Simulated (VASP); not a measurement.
# Ni in VASP: notebook

The runs below take Ni through elastic constants, single point, with LDA, LDA+U.

Program: VASP 6.6.1. These are calculated values, not measurements. Logs are shortened: lines on timing, memory, paths and dates and some standing lists are left out, and cuts for length are marked.

## Step 1: The cell of the first run

It takes space group Fm-3m (No. 225, cubic). Conventional cell: a = 3.475 Å, b = 3.475 Å, c = 3.475 Å, α = 90.00°, β = 90.00°, γ = 90.00°. Within 3.2 Å of Ni (site symmetry m-3m) lie 12 Ni at 2.46 Å.

## Step 2: Elastic constants, LDA, collinear spin, ferromagnetic start

The input, INCAR:

```
PREC     = Accurate       # precision mode
ENCUT    = 600            # plane-wave cutoff, eV
EDIFF    = 1E-8           # SCF threshold, eV
ISMEAR   = -1             # smearing method
SIGMA    = 0.05           # smearing width, eV
LREAL    = False          # projectors in reciprocal space
LASPH    = True           # aspherical terms in the spheres
NELM     = 150            # most SCF steps
ALGO     = Normal         # electronic algorithm
ISIF     = 3              # what is computed and relaxed
LWAVE    = False          # write WAVECAR
LCHARG   = True           # write CHGCAR
ISPIN    = 2              # spin polarisation
MAGMOM   = 1              # initial moments
LORBIT   = 11             # projections on sites
LMAXMIX  = 4              # l up to which the mixer works
GGA      = CA             # functional
NBANDS   = 15             # bands
IBRION   = 6              # ionic algorithm
NFREE    = 2            
POTIM    = 0.015          # step
NSW      = 1              # ionic steps
```

The input, KPOINTS:

```
regular mesh
0
Gamma
  10 10 10
```

The input, POSCAR:

```
Ni
1.0
    0.0000000000      1.7375729330      1.7375729330
    1.7375729330      0.0000000000      1.7375729330
    1.7375729330      1.7375729330      0.0000000000
Ni
1
Direct
    0.0000000000      0.0000000000      0.0000000000
```

Potentials or basis: VASP PAW LDA potentials, release 64 (Ni).

Run with:

```sh
cat potpaw_LDA.64/Ni/POTCAR > POTCAR
mpirun -np 1 vasp_std > vasp.out
```

OUTCAR:

```text
PREC = Accurate
   ENCUT = 600
   EDIFF = 1E-8
   ISMEAR = -1
   LREAL = False
   LASPH = True
   NELM = 150
   ISIF = 3
   ISPIN = 2
   LORBIT = 11
   GGA = CA
   IBRION = 6
   NFREE = 2
   POTIM = 0.015
   NSW = 1

 ion  position               nearest neighbor table
   1  0.000  0.000  0.000-

  LATTYP: Found a face centered cubic cell.
 ALAT       =     3.4751458660

  Lattice vectors:

 A1 = (   0.0000000000,   1.7375729330,   1.7375729330)
 A2 = (   1.7375729330,   0.0000000000,   1.7375729330)
 A3 = (   1.7375729330,   1.7375729330,   0.0000000000)

Analysis of symmetry for initial positions (statically):
=====================================================================
 Subroutine PRICEL returns:
 Original cell was already a primitive cell.

 Routine SETGRP: Setting up the symmetry group for a
 face centered cubic supercell.

 Subroutine GETGRP returns: Found 48 space group operations
 (whereof 48 operations were pure point group operations)
 out of a pool of 48 trial point group operations.

The static configuration has the point symmetry O_h .

Analysis of symmetry for dynamics (positions and initial velocities):
=====================================================================
 Subroutine PRICEL returns:
 Original cell was already a primitive cell.

 Routine SETGRP: Setting up the symmetry group for a
 face centered cubic supercell.

 Subroutine GETGRP returns: Found 48 space group operations
 (whereof 48 operations were pure point group operations)
 out of a pool of 48 trial point group operations.

The dynamic configuration has the point symmetry O_h .

Analysis of structural, dynamic, and magnetic symmetry:
=====================================================================
 Subroutine PRICEL returns:
 Original cell was already a primitive cell.

 Routine SETGRP: Setting up the symmetry group for a
 face centered cubic supercell.

 Subroutine GETGRP returns: Found 48 space group operations
 (whereof 48 operations were pure point group operations)
 out of a pool of 48 trial point group operations.

The overall configuration has the point symmetry O_h .

 Subroutine INISYM returns: Found 48 space group operations
[... 761 lines left out ...]
      5       8.9931      0.99999
      6       9.6457      0.15284
      7      23.8547      0.00000
      8      24.9897      0.00000
      9      26.8032      0.00000
     10      31.3055      0.00000
     11      35.8450      0.00000
     12      50.6021      0.00000
     13      51.1930      0.00000
     14      54.8945      0.00000
     15      56.6640      0.00000

 [... further k-points ...]

 spin component 2

 k-point     1 :       0.0000    0.0000    0.0000
  band No.  band energies     occupation
      1       0.3646      1.00000
      2       7.7451      1.00000
      3       7.7451      1.00000
      4       7.7451      1.00000
      5       8.9121      1.00000
      6       8.9121      1.00000
      7      33.6285      0.00000
      8      37.7375      0.00000
      9      37.7375      0.00000
     10      37.7375      0.00000
     11      40.9424      0.00000
     12      40.9424      0.00000
     13      40.9424      0.00000
     14      43.8515      0.00000
[... 443 lines left out ...]
  FREE ENERGIE OF THE ION-ELECTRON SYSTEM (eV)
  ---------------------------------------------------
  free  energy   TOTEN  =        -6.5678891588 eV

  energy  without entropy=       -6.5528587173  energy(sigma->0) =       -6.56037394

 INTERNAL STRAIN TENSORS FROM STRAINED CELLS
 ============================================

 INTERNAL STRAIN TENSOR FOR ION    1 for displacements in x,y,z  (eV/Angst):
          X           Y           Z          XY          YZ          ZX
  --------------------------------------------------------------------------------
  x     0.00000     0.00000     0.00000     0.00000     0.00000     0.00000
  y    -0.00000     0.00000     0.00000     0.00000     0.00000     0.00000
  z     0.00000     0.00000     0.00000    -0.00000     0.00000     0.00000

 INTERNAL STRAIN TENSORS FROM DISPLACED ATOMS
 ============================================

 INTERNAL STRAIN TENSOR FOR ION    1 for displacements in x,y,z  (eV/Angst):
          X           Y           Z          XY          YZ          ZX
  --------------------------------------------------------------------------------
  x     0.00000     0.00000     0.00000     0.00000     0.00000     0.00000
  y     0.00000     0.00000     0.00000     0.00000     0.00000     0.00000
  z     0.00000     0.00000     0.00000     0.00000     0.00000     0.00000

 Eigenvectors and eigenvalues of the dynamical matrix
 ----------------------------------------------------

   1 f  =    0.000000 THz     0.000000 2PiTHz    0.000000 cm-1     0.000000 meV
             X         Y         Z           dx          dy          dz
      0.000000  0.000000  0.000000    -0.725143    0.673532    0.143252

   2 f  =    0.000000 THz     0.000000 2PiTHz    0.000000 cm-1     0.000000 meV
             X         Y         Z           dx          dy          dz
      0.000000  0.000000  0.000000    -0.172291   -0.378883    0.909265

   3 f/i=    0.000000 THz     0.000000 2PiTHz    0.000000 cm-1     0.000000 meV
             X         Y         Z           dx          dy          dz
      0.000000  0.000000  0.000000    -0.666695   -0.634667   -0.390788

--------------------------------------------------------------------------------------------------------

 ELASTIC MODULI CONTR FROM IONIC RELAXATION (kBar)
 Direction    XX          YY          ZZ          XY          YZ          ZX
 --------------------------------------------------------------------------------
 XX           0.0000      0.0000      0.0000      0.0000      0.0000      0.0000
 YY           0.0000      0.0000      0.0000      0.0000      0.0000      0.0000
 ZZ           0.0000      0.0000      0.0000      0.0000      0.0000      0.0000
 XY           0.0000      0.0000      0.0000      0.0000      0.0000      0.0000
 YZ           0.0000      0.0000      0.0000      0.0000      0.0000      0.0000
 ZX           0.0000      0.0000      0.0000      0.0000      0.0000      0.0000
 --------------------------------------------------------------------------------

 TOTAL ELASTIC MODULI (kBar)
 Direction    XX          YY          ZZ          XY          YZ          ZX
 --------------------------------------------------------------------------------
 XX        2879.6936   1728.3730   1728.3730     -0.0000      0.0000      0.0000
 YY        1728.3730   2879.6936   1728.3730     -0.0000     -0.0000      0.0000
 ZZ        1728.3730   1728.3730   2879.6936      0.0000     -0.0000      0.0000
 XY          -0.0000     -0.0000      0.0000   1360.3088      0.0000      0.0000
 YZ           0.0000     -0.0000     -0.0000      0.0000   1360.3088      0.0000
 ZX           0.0000      0.0000      0.0000      0.0000      0.0000   1360.3088
 --------------------------------------------------------------------------------

 total charge

# of ion       s       p       d       tot
------------------------------------------
    1        0.516   0.530   8.340   9.386

 magnetization (x)

# of ion       s       p       d       tot
------------------------------------------
    1       -0.003  -0.017   0.683   0.663
```

OSZICAR:

```text
N       E                     dE             d eps       ncg     rms          rms(c)
DAV:   1     0.357199445505E+02    0.35720E+02   -0.45858E+03  2964   0.967E+02
DAV:   2    -0.610582580729E+01   -0.41826E+02   -0.38697E+02  3114   0.177E+02
DAV:   3    -0.768346270184E+01   -0.15776E+01   -0.15686E+01  3541   0.334E+01
DAV:   4    -0.769280455634E+01   -0.93419E-02   -0.93402E-02  3339   0.243E+00
[... 193 lines left out ...]
DAV:   4    -0.656788082319E+01    0.28155E-03   -0.41885E-04  3198   0.114E-01    0.190E-02
DAV:   5    -0.656788904537E+01   -0.82222E-05   -0.91251E-06  3499   0.201E-02    0.319E-03
DAV:   6    -0.656788901228E+01    0.33085E-07   -0.15234E-07  3653   0.272E-03    0.131E-03
DAV:   7    -0.656788915399E+01   -0.14170E-06   -0.12520E-08  3646   0.692E-04    0.572E-04
DAV:   8    -0.656788915885E+01   -0.48626E-08   -0.31229E-09  2482   0.339E-04
  15 F= -.65678892E+01 E0= -.65603739E+01  d E =-.150304E-01  mag=     0.6614
```

stdout:

```text
POSCAR found type information on POSCAR Ni
 POSCAR found :  1 types and       1 ions
 scaLAPACK will be used
 LDA part: xc-table for (Slater(with rela. corr.)+CA(PZ))
 , standard interpolation
 POSCAR, INCAR and KPOINTS ok, starting setup
 FFT: planning ... GRIDC
 FFT: planning ... GRID_SOFT
 FFT: planning ... GRID
 WAVECAR not read
 entering main loop
 Found     1 degrees of freedom:
 Adding 6 more for cell shape distortion
 Finite differences POTIM= 0.01500 DOF=   7
 bond charge predicted
 Finite differences progress:
 bond charge predicted
 Finite differences progress:
 bond charge predicted
 Finite differences progress:
 bond charge predicted
 Finite differences progress:
 bond charge predicted
 Finite differences progress:
 bond charge predicted
 Finite differences progress:
 bond charge predicted
 Finite differences progress:
 bond charge predicted
 Finite differences progress:
 bond charge predicted
 Finite differences progress:
 bond charge predicted
 Finite differences progress:
 bond charge predicted
 Finite differences progress:
 bond charge predicted
 Finite differences progress:
 bond charge predicted
 Finite differences progress:
 bond charge predicted
 Finite differences progress:
```

It took 5 min on 1 thread of Intel Xeon 6975P-C (Granite Rapids), shared host; peak memory 0.27 GiB.

What came out:

```yaml
Net_moment: 0.66 μB per cell
Site_moments: Ni +0.66 μB
Valence_electrons_inside_the_program's_atomic_spheres: Ni 9.39
Elastic_constants_C11_C12_C44: 278, 163, 136 GPa
Voigt_bulk_modulus: 201 GPa
```

Elastic tensor in Voigt notation (GPa, in the Cartesian axes of the cell as first typed):
```
278 163 163   0   0   0
163 278 163   0   0   0
163 163 278   0   0   0
  0   0   0 136   0   0
  0   0   0   0 136   0
  0   0   0   0   0 136
```

Clamped-ion elastic tensor (GPa):
```
278 163 163   0   0   0
163 278 163   0   0   0
163 163 278   0   0   0
  0   0   0 136   0   0
  0   0   0   0 136   0
  0   0   0   0   0 136
```

On the elastic constants: the cell is under a tension of 9.8 GPa (a pressure of −9.8 GPa), the mean of the first three numbers on the first "in kB" line of OUTCAR. By the convention of its IBRION = 6 tables, VASP leaves the pressure out of the nine constants of the upper-left block (C11, C12, …, C33). The slopes of stress against strain, which give the moduli and decide stability, include it. So 9.8 GPa was taken from those nine, and the others, such as C44, are unchanged. That makes C11 278 GPa in place of 288, and the Voigt bulk modulus 201 GPa in place of 211. The table in the OUTCAR excerpt is as VASP printed it.

Caveat: the cell is under stress, which shifts elastic constants.

## Step 3: Single point, LDA+U, collinear spin, ferromagnetic start (the cell strained at random)

The input, INCAR:

```
SYSTEM = Ni
ALGO     = Normal         ! electronic algorithm
EDIFF    = 1E-6           ! SCF threshold, eV
ENCUT    = 590            ! plane-wave cutoff, eV
GGA      = CA             ! functional
GGA_COMPAT= .False.      
ISIF     = 2              ! what is computed and relaxed
ISMEAR   = 0              ! smearing method
ISPIN    = 2              ! spin polarisation
LASPH    = .True.         ! aspherical terms in the spheres
LCHARG   = .True.         ! write CHGCAR
LDAU     = .True.         ! DFT+U
LDAUJ    = 0            
LDAUL    = 2              ! shell
LDAUPRINT= 1            
LDAUTYPE = 2            
LDAUU    = 4              ! U, eV
LELF     = .True.         ! ELF
LMAXMIX  = 4              ! l up to which the mixer works
LORBIT   = 11             ! projections on sites
LREAL    = .False.        ! projectors in reciprocal space
LVHAR    = .True.       
LWAVE    = .False.        ! write WAVECAR
MAGMOM   = 1              ! initial moments
NBANDS   = 19             ! bands
NELM     = 200            ! most SCF steps
PREC     = Accurate       ! precision mode
SIGMA    = 0.01           ! smearing width, eV
```

The input, KPOINTS:

```
k-points
0
Gamma
  10 10 10
  0 0 0
```

The input, POSCAR:

```
Ni
1.0
    0.0157440000      1.7526920000      1.7577990000
    1.7649030000      0.0121160000      1.7614280000
    1.7344060000      1.7258240000      0.0426130000
Ni
1
Direct
    0.0000000000      0.0000000000      0.0000000000
```

Potentials or basis: VASP PAW LDA potentials, release 64 (Ni_sv_GW).

Run with:

```sh
cat potpaw_LDA.64/Ni_sv_GW/POTCAR > POTCAR
mpirun -np 1 vasp_std > vasp.out
```

It took 4 min on 1 thread of Intel Xeon Platinum 8488C (Sapphire Rapids), shared host; peak memory 0.31 GiB.

Results (log left out):

| Item | Value |
| --- | --- |
| Free energy | -4.2862 eV |
| Pressure | -13.8 GPa |
| Net moment | 0.73 μB per cell |
| Site moments | Ni +0.80 μB |
| Valence electrons inside the program's atomic spheres | Ni 16.44 |

Stress tensor (GPa, compression positive):
```
-14.28   0.88  -2.26
  0.88 -13.58  -2.10
 -2.26  -2.10 -13.42
```

Levels at points of the mesh, in eV from the Fermi level:
Spin up:
| k point | band 5 | band 6 | band 7 | band 8 | band 9 | band 10 | band 11 | band 12 | band 13 | band 14 |
| --- | --- | --- | --- | --- | --- | --- | --- | --- | --- | --- |
| (0.00, 0.00, 0.00) | -9.20 | -3.57 | -3.44 | -3.31 | -2.14 | -2.11 | 23.85 | 27.37 | 27.92 | 29.18 |
| (0.50, 0.00, 0.00) | -5.69 | -3.57 | -3.20 | -1.49 | -1.45 | -0.29 | 5.64 | 22.43 | 24.90 | 25.84 |
| (0.00, 0.50, 0.00) | -5.70 | -3.54 | -3.24 | -1.50 | -1.42 | -0.33 | 5.57 | 22.54 | 25.13 | 25.74 |
| (0.50, 0.50, 0.00) | -5.58 | -5.27 | -1.39 | -1.37 | -1.29 | 2.54 | 9.35 | 14.96 | 15.41 | 19.65 |
| (0.00, 0.00, 0.50) | -5.69 | -3.44 | -3.29 | -1.49 | -1.44 | 0.04 | 6.11 | 22.04 | 24.45 | 24.80 |
| (0.50, 0.00, 0.50) | -5.59 | -5.25 | -1.38 | -1.37 | -1.32 | 2.60 | 9.43 | 14.44 | 15.79 | 19.54 |
| (0.00, 0.50, 0.50) | -5.59 | -5.24 | -1.38 | -1.36 | -1.34 | 2.49 | 9.30 | 14.66 | 15.81 | 19.66 |
| (0.50, 0.50, 0.50) | -5.74 | -3.51 | -3.27 | -1.46 | -1.43 | -0.48 | 5.35 | 22.75 | 25.45 | 26.03 |
Spin down:
| k point | band 5 | band 6 | band 7 | band 8 | band 9 | band 10 | band 11 | band 12 |
| --- | --- | --- | --- | --- | --- | --- | --- | --- |
| (0.00, 0.00, 0.00) | -9.22 | -1.78 | -1.69 | -1.59 | -1.32 | -1.28 | 23.73 | 27.36 |
| (0.50, 0.00, 0.00) | -4.63 | -2.39 | -2.21 | -0.32 | 0.07 | 0.20 | 6.48 | 22.32 |
| (0.00, 0.50, 0.00) | -4.61 | -2.34 | -2.21 | -0.36 | 0.02 | 0.14 | 6.45 | 22.43 |
| (0.50, 0.50, 0.00) | -5.04 | -3.73 | -0.55 | 0.57 | 0.62 | 2.53 | 9.71 | 14.98 |
| (0.00, 0.00, 0.50) | -4.57 | -2.42 | -2.38 | 0.01 | 0.24 | 0.26 | 6.93 | 21.93 |
| (0.50, 0.00, 0.50) | -5.05 | -3.76 | -0.52 | 0.50 | 0.71 | 2.59 | 9.78 | 14.46 |
| (0.00, 0.50, 0.50) | -5.06 | -3.78 | -0.52 | 0.56 | 0.68 | 2.47 | 9.64 | 14.69 |
| (0.50, 0.50, 0.50) | -4.57 | -2.31 | -2.13 | -0.51 | -0.13 | 0.04 | 6.30 | 22.64 |

Eigenvalues of the final occupation matrices:
| site | spin | trace | eigenvalues |
| --- | --- | --- | --- |
| site 1 d | 1 | 4.38 | 0.87 0.87 0.87 0.88 0.88 |
| site 1 d | 2 | 3.55 | 0.60 0.63 0.65 0.83 0.84 |

Caveat: the cell differs from its parent crystal (the cell strained at random); the cell stands under tension; the U is typed as a test and isn't derived for this compound. The state reached can hang on the start; a lower one may exist.
